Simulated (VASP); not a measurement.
Input of a VASP 6.6.1 run:

The input INCAR:

```
PREC = Accurate ; ENCUT = 500
EDIFF = 1E-6 ; ISMEAR = 0
SIGMA = 0.1 ; LREAL = False
LASPH = True ; NELM = 200
ALGO = Normal ; ISIF = 2
LWAVE = False ; LCHARG = False
ISPIN = 2 ; MAGMOM = 1 0 0 0 0 0
LORBIT = 11 ; LMAXMIX = 4
GGA = PE ; NBANDS = 33
GGA_COMPAT = False
```

KPOINTS

```
Automatic mesh
0
Gamma
  4 4 4
```

File POSCAR:

```
TaPSe4
1.0
    0.0000000000      4.1558141200      4.1558141200
    4.1558141200      0.0000000000      4.1558141200
    4.1558141200      4.1558141200      0.0000000000
Ta P Se
1 1 4
Direct
    0.2500000000      0.2500000000      0.2500000000
    0.5000000000      0.5000000000      0.5000000000
    0.8742122000      0.3773634100      0.8742122000
    0.8742122000      0.8742122000      0.3773634100
    0.8742122000      0.8742122000      0.8742122000
    0.3773634100      0.8742122000      0.8742122000
```

Potentials or basis: VASP PAW PBE potentials, release 64 (Ta_pv, P, Se).

Command:

```sh
$ cat potpaw_PBE.64/Ta_pv/POTCAR potpaw_PBE.64/P/POTCAR potpaw_PBE.64/Se/POTCAR > POTCAR
$ mpirun -np 1 vasp_std > vasp.out
```

(1) Estimate the net moment.

(2) What does it give for the pressure?

(3) Estimate the largest force.

(4) Estimate the band gap on the k mesh.

## Answers

(1) 0.00 μB per cell.

(2) -10.4 GPa.

(3) 0.276 eV/Å.

(4) zero (filled and empty bands overlap).

Caveat: the cell stands under tension; spin-orbit coupling is left out, which moves the levels of the heavy elements.

The PBE single point behind this (6 atoms in its input) took 2.7 min of wall time on one MPI rank of Intel Xeon 8481C. The host was shared with other jobs.
